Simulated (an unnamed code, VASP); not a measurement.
Two plane-wave programs on BP

```xyz
2
Lattice="0.0000 2.3590 2.3590 2.3590 0.0000 2.3590 2.3590 2.3590 0.0000" Properties=species:S:1:pos:R:3 pbc="T T T"
B     0.0000    0.0000    0.0000
P     1.1795    1.1795    1.1795
```

Change from the starting cell: hydrostatic strain +4.0%.

Alike in both runs: task single point; functional HSE06; k mesh 6 × 6 × 6; no spin polarisation.

|  | VASP | unnamed code |
| --- | --- | --- |
| version | VASP 6.6.1 | unnamed code |
| potentials or method | VASP PAW PBE potentials, release 64 (B, P) | plane waves, PAW |
| plane-wave cutoff (eV) | 520 | 420 |
| occupations | gaussian, width 0.01 eV | fixed |
| valence electrons in the cell | 8 | 8 |

VASP gave:

- gap on the k mesh at the Fermi level (eV): 2.23
- pressure (GPa): -17.7

Question: Estimate the unnamed code's values.

Answer: gap on the k mesh at the Fermi level (eV): 2.23; pressure (GPa): -17.3.

The unnamed code's warnings: stress exchange threshold loose, stress scf threshold loose.

Run times:

- unnamed code: 37 s of wall time on 1 NVIDIA H100 GPU, with 2 threads of an AMD EPYC 7R13 (Zen 3).

Each time is that of a single run on a shared host, so it is rough. A time includes anything else that the run computed. The unnamed code was a development build.
